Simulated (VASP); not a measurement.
Input of a VASP 6.6.1 run:

File INCAR:

```
SYSTEM = InAs
  PREC = Accurate
  ENCUT = 400
  EDIFF = 1E-6
  ISMEAR = 0
  SIGMA = 0.05
  LREAL = .FALSE.
  LASPH = .TRUE.
  NELM = 120
  ALGO = Normal
  ISIF = 2
  LWAVE = .FALSE.
  LCHARG = .FALSE.
  LDIPOL = .TRUE.
  IDIPOL = 3
  DIPOL = 0.5 0.5 0.366
  GGA = PE
  IVDW = 12
  NBANDS = 26
  GGA_COMPAT = .FALSE.
  NELMDL = -8
```

File KPOINTS:

```
Automatic mesh
0
G
  6 6 1
  0 0 0
```

Contents of POSCAR:

```
InAs
1.0
    4.3353547912      0.0000000000      0.0000000000
   -2.1676773956      3.7545273836      0.0000000000
    0.0000000000      0.0000000000     18.8390652132
In As
2 2
Direct
    0.3333333333      0.6666666667      0.2744049425
    1.0000000000      0.0000000000      0.4925438236
    0.6666666667      0.3333333333      0.2388653550
    0.6666666667      0.3333333333      0.4570042361
```

Potentials or basis: VASP PAW PBE potentials, release 64 (In_d, As).

Launch:

```bash
$ cat potpaw_PBE.64/In_d/POTCAR potpaw_PBE.64/As/POTCAR > POTCAR
$ mpirun -np 1 vasp_std > vasp.out
```

Predict the band gap on the k mesh.

0.14 eV (least direct gap 0.42 eV).

Predict the dispersion energy per atom.

-0.193 eV.

What does it give for the largest force?

0.155 eV/Å.

Forces on the atoms (eV/Å):
```
In   0.000  0.000  0.109
In   0.000  0.000  0.155
As   0.000  0.000 -0.109
As   0.000  0.000 -0.154
```

Caveat: the cell differs from its parent crystal (layers slid over each other); semilocal functionals underestimate gaps, and a narrow one can read as zero; spin-orbit coupling is left out, which moves the levels of the heavy elements.

The PBE+D3(BJ) single point behind this (4 atoms in its input) took 56 s of wall time on one MPI rank of Intel Xeon (Emerald Rapids). The host was shared with other jobs, which can slow a run.
